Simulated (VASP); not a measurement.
A run of VASP 6.6.1 is set up as follows.

Contents of INCAR:

```
PREC = Accurate
ENCUT = 520
EDIFF = 1E-6
ISMEAR = 0
SIGMA = 0.05
LREAL = F
LASPH = T
NELM = 120
ALGO = Normal
ISIF = 2
LWAVE = F
LCHARG = F
LDIPOL = T
IDIPOL = 3
DIPOL = 0.5 0.5 0.500
GGA = PE
NBANDS = 16
GGA_COMPAT = F
NELMDL = -8
```

Contents of KPOINTS:

```
regular mesh
0
Gamma
  15 15 1
```

The input POSCAR:

```
C
1.0
    2.4653353950      0.0000000000      0.0000000000
    1.2326676980      2.1350430810      0.0000000000
    0.0000000000      0.0000000000     26.7872073960
C
4
Direct
    0.0000000000      0.0000000000      0.4366562619
    0.6666666667      0.6666666667      0.4366755793
    0.6666666667      0.6666666667      0.5633193328
    0.3333333333      0.3333333333      0.5633437381
```

Potentials or basis: VASP PAW PBE potentials, release 64 (C).

Run with:

```bash
$ cat potpaw_PBE.64/C/POTCAR > POTCAR
$ mpirun -np 1 vasp_std > vasp.out
```

(1) Predict the largest force.

## Answers

(1) 0.049 eV/Å.

Cost: the PBE single point behind this (4 atoms in its input) took 88 s of wall time on one MPI rank of Intel Xeon (Emerald Rapids). The host was shared with other jobs, which can slow a run.
